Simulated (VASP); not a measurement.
## La2O3: single point with PBE

Crystal: La2O3.

```
La O
1.0
     4.05315    0.00000    0.00000
    -2.02658    3.51013    0.00000
     0.00000    0.00000    6.31001
La O
2 3
Cartesian
  2.0266 1.1700 4.7195
  0.0000 2.3401 1.5905
  2.0266 1.1700 2.2474
  0.0000 2.3401 4.0627
  0.0000 0.0000 0.0000
```

This cell differs from its parent crystal: strain +3.0%.

```
Program             : VASP 6.6.1
Task                : single point
Functional          : PBE
Potentials or basis : VASP PAW PBE potentials, release 64 (La, O)
Cutoff              : 520 eV
k mesh              : 12 × 12 × 4
Occupations         : fermi-dirac, width 0.02 eV
Spin                : no spin polarisation
```

The pressure is -8.0 GPa, the largest force is 0.038 eV/Å and the band gap on the k mesh is 3.65 eV (least direct gap 3.93 eV).

Forces on the atoms (eV/Å):
```
La   0.000  0.000 -0.038
La   0.000  0.000  0.038
O    0.000  0.000 -0.007
O    0.000  0.000  0.007
O    0.000  0.000  0.000
```

Stress tensor (GPa, compression positive):
```
-8.94  0.00  0.00
 0.00 -8.94  0.00
 0.00  0.00 -6.10
```

Levels at points of the mesh, in eV from the valence-band top:
```tsv
k point	band 17	band 18	band 19	band 20	band 21	band 22	band 23	band 24
(0.00, 0.00, 0.00)	-1.48	-0.26	-0.26	-0.07	3.89	4.37	4.37	4.61
(0.50, 0.00, 0.00)	-0.73	-0.71	-0.41	-0.25	3.68	4.34	4.67	4.75
(0.00, 0.00, 0.50)	-1.02	-0.61	-0.19	-0.19	4.28	4.43	4.43	4.52
(0.50, 0.00, 0.50)	-0.95	-0.55	-0.45	0.00	4.12	4.24	4.60	4.71
```

It took 2.2 min on 1 thread of Intel(R) Xeon(R) 6975P-C (Granite Rapids), with other jobs on the host, peak memory 0.3 GiB.

Caveat: the cell differs from its parent crystal (strain +3.0%); the cell stands under tension; spin-orbit coupling is left out, which moves the levels of the heavy elements. A k mesh can miss the band edges.
